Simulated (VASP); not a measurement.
# Mo (P6/mmm) in VASP: a series of runs

Runs on Mo. Level: revPBE. Tasks: single point.

All numbers are computed with VASP 6.6.1; they aren't measurements. Logs are shortened: lines on timing, memory, paths and dates and some standing lists are left out, and cuts for length are marked.

## (1) The cell of the first run

It takes space group P6/mmm (No. 191, hexagonal). The conventional cell has a = 4.621 Å, b = 4.621 Å, c = 2.537 Å, α = 90.00°, β = 90.00°, γ = 120.00°. Mo (site symmetry 6/mmm) has 14 Mo at 2.54 to 2.95 Å within 3.3 Å. Within 3.3 Å of Mo (site symmetry -6m2) lie 11 Mo at 2.54 to 2.95 Å.

This isn't the form of Mo at room conditions, which is bcc.

## (2) Single point, revPBE (15.64 Å³/atom)

INCAR

```
SYSTEM = Mo
ALGO = Normal ; EDIFF = 1E-6
ENCUT = 520 ; GGA = RE
ISIF = 2 ; ISMEAR = -1
LASPH = .TRUE. ; LCHARG = .FALSE.
LREAL = .FALSE. ; LWAVE = .FALSE.
NBANDS = 28 ; NELM = 100
PREC = Accurate ; SIGMA = 0.1
```

KPOINTS

```
k-points
0
G
  9 9 14
  0 0 0
```

POSCAR

```
Mo
1.0
    4.6208388780      0.0000000000      0.0000000000
   -2.3104194390      4.0017638551      0.0000000000
    0.0000000000      0.0000000000      2.5368987675
Mo
3
Direct
    0.0000000000      1.0000000000      0.0000000000
    0.3333333333      0.6666666667      0.5000000000
    0.6666666667      0.3333333333      0.5000000000
```

Potentials or basis: VASP PAW PBE potentials, release 64 (Mo_sv).

Launch:

```sh
$ cat potpaw_PBE.64/Mo_sv/POTCAR > POTCAR
$ mpirun -np 1 vasp_std > vasp.out
```

OUTCAR:

```text
SYSTEM = Mo
   EDIFF = 1E-6
   ENCUT = 520
   GGA = RE
   ISIF = 2
   ISMEAR = -1
   LASPH = .TRUE.
   LREAL = .FALSE.
   NELM = 100
   PREC = Accurate

 ion  position               nearest neighbor table
   1  0.000  0.000  0.000-   2 2.95   3 2.95   2 2.95   3 2.95   2 2.95   2 2.95   3 2.95   3 2.95
                             3 2.95   3 2.95   2 2.95   2 2.95
   2  0.333  0.667  0.500-   3 2.67   3 2.67   3 2.67   1 2.95   1 2.95   1 2.95   1 2.95   1 2.95
                             1 2.95
   3  0.667  0.333  0.500-   2 2.67   2 2.67   2 2.67   1 2.95   1 2.95   1 2.95   1 2.95   1 2.95
                             1 2.95

  LATTYP: Found a hexagonal cell.
 ALAT       =     4.6208388780
 C/A-ratio  =     0.5490126002

  Lattice vectors:

 A1 = (   4.6208388780,   0.0000000000,   0.0000000000)
 A2 = (  -2.3104194390,   4.0017638551,   0.0000000000)
 A3 = (   0.0000000000,   0.0000000000,   2.5368987675)

Analysis of symmetry for initial positions (statically):
=====================================================================
 Subroutine PRICEL returns:
 Original cell was already a primitive cell.

 Routine SETGRP: Setting up the symmetry group for a
 hexagonal supercell.

 Subroutine GETGRP returns: Found 24 space group operations
 (whereof 24 operations were pure point group operations)
 out of a pool of 24 trial point group operations.

The static configuration has the point symmetry D_6h.

Analysis of symmetry for dynamics (positions and initial velocities):
=====================================================================
 Subroutine PRICEL returns:
 Original cell was already a primitive cell.

 Routine SETGRP: Setting up the symmetry group for a
 hexagonal supercell.

 Subroutine GETGRP returns: Found 24 space group operations
 (whereof 24 operations were pure point group operations)
 out of a pool of 24 trial point group operations.

The dynamic configuration has the point symmetry D_6h.

 Subroutine INISYM returns: Found 24 space group operations
 (whereof 24 operations are pure point group operations),
 and found     1 'primitive' translations

----------------------------------------------------------------------------------------

                                     Primitive cell

  volume of cell :      46.9111

  direct lattice vectors                    reciprocal lattice vectors
     4.620838878  0.000000000  0.000000000     0.216410922  0.124944904  0.000000000
    -2.310419439  4.001763855  0.000000000     0.000000000  0.249889808  0.000000000
     0.000000000  0.000000000  2.536898767     0.000000000  0.000000000  0.394182067

  length of vectors
     4.620838878  4.620838878  2.536898767     0.249889808  0.249889808  0.394182067

  position of ions in fractional coordinates (direct lattice)
     0.000000000  0.000000000  0.000000000
     0.333333333  0.666666667  0.500000000
     0.666666667  0.333333333  0.500000000

  ion indices of the primitive-cell ions
   primitive index   ion index
                 1           1
                 2           2
                 3           3

----------------------------------------------------------------------------------------

 KPOINTS: k-points

Automatic generation of k-mesh.
 Grid dimensions read from file:
 generate k-points for:    9    9   14

 Generating k-lattice:

  Cartesian coordinates                     Fractional coordinates (reciprocal lattice)
     0.024045658  0.013882767  0.000000000     0.111111111  0.000000000  0.000000000
     0.000000000  0.027765534  0.000000000     0.000000000  0.111111111  0.000000000
     0.000000000  0.000000000  0.028155862     0.000000000  0.000000000  0.071428571

  Length of vectors
     0.027765534  0.027765534  0.028155862

  Shift w.r.t. Gamma in fractional coordinates (k-lattice)
     0.000000000  0.000000000  0.000000000

 Subroutine IBZKPT returns following result:
 ===========================================

 Found     96 irreducible k-points:

 Following reciprocal coordinates:
            Coordinates               Weight
  0.000000  0.000000  0.000000      1.000000
  0.111111  0.000000  0.000000      6.000000
  0.222222  0.000000  0.000000      6.000000
  0.333333  0.000000  0.000000      6.000000
  0.444444  0.000000  0.000000      6.000000
  0.111111  0.111111  0.000000      6.000000
[... 16 lines left out ...]
  0.333333  0.222222  0.071429     24.000000
  0.333333  0.333333  0.071429      4.000000
 [... further k-points ...]
   k-points           NKPTS =     96   k-points in BZ     NKDIM =     96   number of bands    NBANDS=     28
   number of dos      NEDOS =    301   number of ions     NIONS =      3
   total plane-waves  NPLWV =  25920
   dimension x,y,z NGX =    36 NGY =   36 NGZ =   20
   dimension x,y,z NGXF=    72 NGYF=   72 NGZF=   40
   ions per type =               3
   NGX,Y,Z   is equivalent  to a cutoff of  12.95, 12.95, 13.11 a.u.
   NGXF,Y,Z  is equivalent  to a cutoff of  25.90, 25.90, 26.21 a.u.
 SYSTEM =  Mo
   PREC   = accura    normal or accurate (medium, high low for compatibility)
   ISTART =      0    job   : 0-new  1-cont  2-samecut
   ICHARG =      2    charge: 1-file 2-atom 10-const
   ISPIN  =      1    spin polarized calculation?
   LNONCOLLINEAR =      F non collinear calculations
   LSORBIT =      F    spin-orbit coupling
   LASPH  =      T    aspherical Exc in radial PAW
   ENCUT  =  520.0 eV  38.22 Ry    6.18 a.u.   8.59  8.59  4.72*2*pi/ulx,y,z
   NELM   =    100;   NELMIN=  2; NELMDL= -5     # of ELM steps
   EDIFF  = 0.1E-05   stopping-criterion for ELM
   LREAL  =      F    real-space projection
   EDIFFG = 0.1E-04   stopping-criterion for IOM
   NSW    =      0    number of steps for IOM
   IBRION =     -1    ionic relax: 0-MD 1-quasi-New 2-CG
   NFREE  =      0    steps in history (QN), initial steepest desc. (CG)
   ISIF   =      2    stress and relaxation
   ISYM   =      2    0-nonsym 1-usesym 2-fastsym
   POTIM  = 0.5000    time-step for ionic-motion
   TEBEG  =    0.0;   TEEND  =   0.0 temperature during run
   PSTRESS=    0.0 pullay stress
   NELECT =      42.0000    total number of electrons
   NUPDOWN=      -1.0000    fix difference up-down
   EMIN   =  10.00;   EMAX   =-10.00  energy-range for DOS
   EFERMI =   0.00;   METHOD = LEGACY
   ISMEAR =    -1;   SIGMA  =   0.10  broadening in eV -4-tet -1-fermi 0-gaus
   EFERMI_NEDOS =   21; number of points for ismear=-14 and -15
   IALGO  =     38    algorithm
   IMIX   =      4    mixing-type and parameters
     AMIX     =   0.40;   BMIX     =  1.00
     AMIX_MAG =   1.60;   BMIX_MAG =  1.00
  volume/ion in A,a.u.               =      15.64       105.52
  Fermi-wavevector in a.u.,A,eV,Ry     =   1.577851  2.981707 33.873272  2.489615
  Thomas-Fermi vector in A             =   2.678471
   LORBIT       =      0    0 simple, 1 ext, 2 COOP (PROOUT), +10 PAW based schemes
   GGA     = RE    functional components
   LHFCALC =     F    Hartree Fock is set to
   AEXX    =    0.0000 exact exchange contribution
   IVDW    =     0    specifies the selected vdW correction
   LEPSILON=     F    determine dielectric tensor
   LRPA    =     F    only Hartree local field effects (RPA)
 non-spin polarized calculation
  energy-cutoff  :      520.00
  volume of cell :       46.91
 maximum number of plane-waves:      1282
 NGX is ok and might be reduce to    36

 number of electron      42.0000001 magnetization

 Free energy of the ion-electron system (eV)
  ---------------------------------------------------
  ext. energy  EPLUGINS =         0.00000000
  ---------------------------------------------------
  free energy    TOTEN  =       -30.24984974 eV

  energy without entropy =      -30.12642575  energy(sigma->0) =      -30.18813774

 E-fermi :  12.4575     XC(G=0): -13.3082

 val. band max:       12.4377240734   @ k =   0.3333   0.0000   0.4286
 cond. band min:      12.4590337855   @ k =   0.2222   0.1111   0.2857
 fundamental gap:      0.0213097121
 Fermi energy:        12.4575115254

 k-point     1 :       0.0000    0.0000    0.0000
  band No.  band energies     occupation
      1     -48.6123      2.00000
      2     -48.3992      2.00000
      3     -48.2347      2.00000
      4     -22.8311      2.00000
      5     -22.8311      2.00000
      6     -22.7703      2.00000
[... 20 lines left out ...]
     27      16.8437      0.00000
     28      16.8437      0.00000

 k-point     2 :       0.1111    0.0000    0.0000
  band No.  band energies     occupation
      1     -48.6064      2.00000
      2     -48.3994      2.00000
      3     -48.2407      2.00000
      4     -22.9365      2.00000
      5     -22.9120      2.00000
      6     -22.6555      2.00000
[... 20 lines left out ...]
     27      16.6373      0.00000
     28      16.8104      0.00000

 k-point     3 :       0.2222    0.0000    0.0000
  band No.  band energies     occupation
      1     -48.5910      2.00000
      2     -48.3986      2.00000
      3     -48.2578      2.00000
      4     -23.0460      2.00000
      5     -22.9428      2.00000
      6     -22.5194      2.00000
[... 20 lines left out ...]
     27      16.1104      0.00000
     28      16.7086      0.00000

 k-point     4 :       0.3333    0.0000    0.0000
  band No.  band energies     occupation
      1     -48.5727      2.00000
      2     -48.3940      2.00000
      3     -48.2816      2.00000
      4     -23.1255      2.00000
      5     -22.8883      2.00000
      6     -22.4198      2.00000
[... 578 lines left out ...]
     27      15.7597      0.00000
     28      16.2283      0.00000

 k-point    23 :       0.3333    0.2222    0.0714
  band No.  band energies     occupation
      1     -48.5448      2.00000
      2     -48.3591      2.00000
      3     -48.3091      2.00000
      4     -23.0217      2.00000
      5     -22.8523      2.00000
      6     -22.6762      2.00000
[... 20 lines left out ...]
     27      15.8689      0.00000
     28      16.0777      0.00000

 k-point    24 :       0.3333    0.3333    0.0714
  band No.  band energies     occupation
      1     -48.5425      2.00000
      2     -48.3353      2.00000
      3     -48.3353      2.00000
      4     -22.9245      2.00000
      5     -22.8317      2.00000
      6     -22.8317      2.00000
[... 20 lines left out ...]
     27      15.5541      0.00000
     28      16.1164      0.00000

 [... further k-points ...]

------------------------ aborting loop because EDIFF is reached ----------------------------------------

  FORCE on cell =-STRESS in cart. coord.  units (eV):
  Direction    XX          YY          ZZ          XY          YZ          ZX
  --------------------------------------------------------------------------------------
  -------------------------------------------------------------------------------------
  Total        3.1634577      3.1634577      3.2042933      0.0000000     -0.0000000      0.0000000
  in kB      108.0431391    108.0431391    109.4378174      0.0000000     -0.0000000      0.0000000
  external PRESSURE =     108.5080319 kB  Pullay stress =       0.0000000 kB

 VOLUME and BASIS-vectors are now :
 -----------------------------------------------------------------------------
  energy-cutoff  :      520.00
  volume of cell :       46.91
      direct lattice vectors                 reciprocal lattice vectors
     4.620838878  0.000000000  0.000000000     0.216410922  0.124944904  0.000000000
    -2.310419439  4.001763855  0.000000000     0.000000000  0.249889808  0.000000000
     0.000000000  0.000000000  2.536898767     0.000000000  0.000000000  0.394182067

 POSITION                                       TOTAL-FORCE (eV/Angst)
 -----------------------------------------------------------------------------------
      0.00000      0.00000      0.00000         0.000000      0.000000      0.000000
     -0.00000      2.66784      1.26845         0.000000      0.000000     -0.000000
      2.31042      1.33392      1.26845        -0.000000     -0.000000      0.000000
 -----------------------------------------------------------------------------------
    total drift:                                0.000000      0.000000     -0.000000

  FREE ENERGIE OF THE ION-ELECTRON SYSTEM (eV)
  ---------------------------------------------------
  free  energy   TOTEN  =       -30.2498497373 eV

  energy  without entropy=      -30.1264257451  energy(sigma->0) =      -30.18813774
```

Wall time 2.1 min (1 thread of Intel Xeon Platinum 8259CL at 2.50GHz (Skylake/Cascade Lake), shared host); peak memory 0.22 GiB.

What came out:

| Item | Value |
| --- | --- |
| Free energy | -30.2498 eV |
| Pressure | 10.9 GPa |
| Band gap on the k mesh | zero (bands 21 and 22 overlap by 1.47 eV) |

Levels at points of the mesh, in eV from the Fermi level:
| k point | band 19 | band 20 | band 21 | band 22 | band 23 | band 24 |
| --- | --- | --- | --- | --- | --- | --- |
| (0.00, 0.00, 0.00) | -2.16 | -2.16 | -0.56 | -0.56 | 1.78 | 1.78 |
| (0.00, 0.00, 0.50) | -1.22 | -1.22 | 0.10 | 0.10 | 2.47 | 2.47 |

Caveat: the cell stands under pressure; the PAW data sets were made with another functional, which shifts forces and pressure a little.

## (3) Single point, revPBE (16.29 Å³/atom)

This run uses another cell than the first one, of 16.29 Å³/atom.

INCAR

```
PREC = Accurate ; ENCUT = 520
EDIFF = 1E-7 ; ISMEAR = -1
SIGMA = 0.1 ; LREAL = F
LASPH = T ; NELM = 80
ALGO = Normal ; ISIF = 2
LWAVE = F ; LCHARG = F
GGA = RE ; NBANDS = 28
```

KPOINTS

```
Automatic mesh
0
Gamma
  9 9 14
```

POSCAR

```
Mo
1.0
    4.6841459075      0.0000000000      0.0000000000
   -2.3420729537      4.0565893509      0.0000000000
    0.0000000000      0.0000000000      2.5716551244
Mo
3
Direct
    0.0000000000      1.0000000000      0.0000000000
    0.3333333333      0.6666666667      0.5000000000
    0.6666666667      0.3333333333      0.5000000000
```

Potentials or basis: VASP PAW PBE potentials, release 64 (Mo_sv).

Launch:

```sh
$ cat potpaw_PBE.64/Mo_sv/POTCAR > POTCAR
$ mpirun -np 1 vasp_std > vasp.out
```

OUTCAR:

```text
PREC = Accurate
   ENCUT = 520
   EDIFF = 1E-7
   ISMEAR = -1
   LREAL = F
   LASPH = T
   NELM = 80
   ISIF = 2
   GGA = RE

 ion  position               nearest neighbor table
   1  0.000  0.000  0.000-   2 2.99   3 2.99   2 2.99   3 2.99   2 2.99   2 2.99   3 2.99   3 2.99
                             3 2.99   3 2.99   2 2.99   2 2.99
   2  0.333  0.667  0.500-   3 2.70   3 2.70   3 2.70   1 2.99   1 2.99   1 2.99   1 2.99   1 2.99
                             1 2.99
   3  0.667  0.333  0.500-   2 2.70   2 2.70   2 2.70   1 2.99   1 2.99   1 2.99   1 2.99   1 2.99
                             1 2.99

  LATTYP: Found a hexagonal cell.
 ALAT       =     4.6841459075
 C/A-ratio  =     0.5490126002

  Lattice vectors:

 A1 = (   4.6841459075,   0.0000000000,   0.0000000000)
 A2 = (  -2.3420729537,   4.0565893509,   0.0000000000)
 A3 = (   0.0000000000,   0.0000000000,   2.5716551244)

Analysis of symmetry for initial positions (statically):
=====================================================================
 Subroutine PRICEL returns:
 Original cell was already a primitive cell.

 Routine SETGRP: Setting up the symmetry group for a
[... 168 lines left out ...]
  energy without entropy =      -30.18959910  energy(sigma->0) =      -30.25375508

 E-fermi :  11.8165     XC(G=0): -13.0785

 val. band max:       11.8069383033   @ k =   0.3333   0.2222   0.3571
 cond. band min:      11.8202015532   @ k =   0.1111  -0.0000   0.4286
 fundamental gap:      0.0132632499
 Fermi energy:        11.8165353855

 k-point     1 :       0.0000    0.0000    0.0000
  band No.  band energies     occupation
      1     -49.2570      2.00000
      2     -49.0611      2.00000
      3     -48.9119      2.00000
      4     -23.4290      2.00000
      5     -23.4290      2.00000
      6     -23.3932      2.00000
[... 733 lines left out ...]
     27      14.7626      0.00000
     28      15.2834      0.00000

 [... further k-points ...]

------------------------ aborting loop because EDIFF is reached ----------------------------------------

  FORCE on cell =-STRESS in cart. coord.  units (eV):
  Direction    XX          YY          ZZ          XY          YZ          ZX
  --------------------------------------------------------------------------------------
  -------------------------------------------------------------------------------------
  Total        0.2721080      0.2721080     -0.0635248      0.0000000      0.0000000      0.0000000
  in kB        8.9217031      8.9217031     -2.0828099      0.0000000      0.0000000      0.0000000
  external PRESSURE =       5.2535321 kB  Pullay stress =       0.0000000 kB

 VOLUME and BASIS-vectors are now :
 -----------------------------------------------------------------------------
  energy-cutoff  :      520.00
  volume of cell :       48.87
      direct lattice vectors                 reciprocal lattice vectors
     4.684145907  0.000000000  0.000000000     0.213486091  0.123256252  0.000000000
    -2.342072954  4.056589351  0.000000000     0.000000000  0.246512504  0.000000000
     0.000000000  0.000000000  2.571655124     0.000000000  0.000000000  0.388854629

 POSITION                                       TOTAL-FORCE (eV/Angst)
 -----------------------------------------------------------------------------------
      0.00000      0.00000      0.00000        -0.000000      0.000000     -0.000000
     -0.00000      2.70439      1.28583         0.000000     -0.000000      0.000000
      2.34207      1.35220      1.28583        -0.000000      0.000000     -0.000000
 -----------------------------------------------------------------------------------
    total drift:                                0.000000      0.000000     -0.000000

  FREE ENERGIE OF THE ION-ELECTRON SYSTEM (eV)
  ---------------------------------------------------
  free  energy   TOTEN  =       -30.3179110638 eV

  energy  without entropy=      -30.1895991042  energy(sigma->0) =      -30.25375508
```

OSZICAR:

```text
N       E                     dE             d eps       ncg     rms          rms(c)
DAV:   1     0.466513012017E+03    0.46651E+03   -0.25706E+04  5376   0.157E+03
DAV:   2    -0.185508004635E+02   -0.48506E+03   -0.47500E+03  5904   0.490E+02
DAV:   3    -0.318213584198E+02   -0.13271E+02   -0.12826E+02  6716   0.770E+01
DAV:   4    -0.320215874610E+02   -0.20023E+00   -0.19763E+00  5876   0.769E+00
DAV:   5    -0.320237261400E+02   -0.21387E-02   -0.21369E-02  5984   0.846E-01    0.226E+01
DAV:   6    -0.305303170047E+02    0.14934E+01   -0.36715E+00  5572   0.142E+01    0.647E+00
DAV:   7    -0.304660292929E+02    0.64288E-01   -0.17246E+00  6272   0.857E+00    0.289E+00
DAV:   8    -0.303233530188E+02    0.14268E+00   -0.64243E-01  5836   0.499E+00    0.118E+00
DAV:   9    -0.303176941019E+02    0.56589E-02   -0.23222E-02  5916   0.128E+00    0.265E-01
DAV:  10    -0.303178796703E+02   -0.18557E-03   -0.74553E-04  6180   0.244E-01    0.111E-01
DAV:  11    -0.303179072447E+02   -0.27574E-04   -0.47087E-05  6156   0.489E-02    0.397E-02
DAV:  12    -0.303179110731E+02   -0.38284E-05   -0.10688E-05  5596   0.288E-02    0.734E-03
DAV:  13    -0.303179110638E+02    0.92823E-08   -0.69395E-07  5860   0.734E-03
   1 F= -.30317911E+02 E0= -.30253755E+02  d E =-.128312E+00
```

Run time: 2.1 min. Hardware: 1 thread of Intel Xeon Platinum 8259CL at 2.50GHz (Skylake/Cascade Lake), shared host; peak memory 0.23 GiB.

Results:

* Free energy: -30.3179 eV
* Pressure: 0.5 GPa
* Band gap on the k mesh: zero (bands 21 and 22 overlap by 1.33 eV)

Stress tensor (GPa, compression positive):
```
 0.89  0.00  0.00
 0.00  0.89  0.00
 0.00  0.00 -0.21
```

Caveat: the PAW data sets were made with another functional, which shifts forces and pressure a little.

[end of part 1 of 2]

The gap in the log of VASP goes by the Fermi energy; the results here count the filled bands.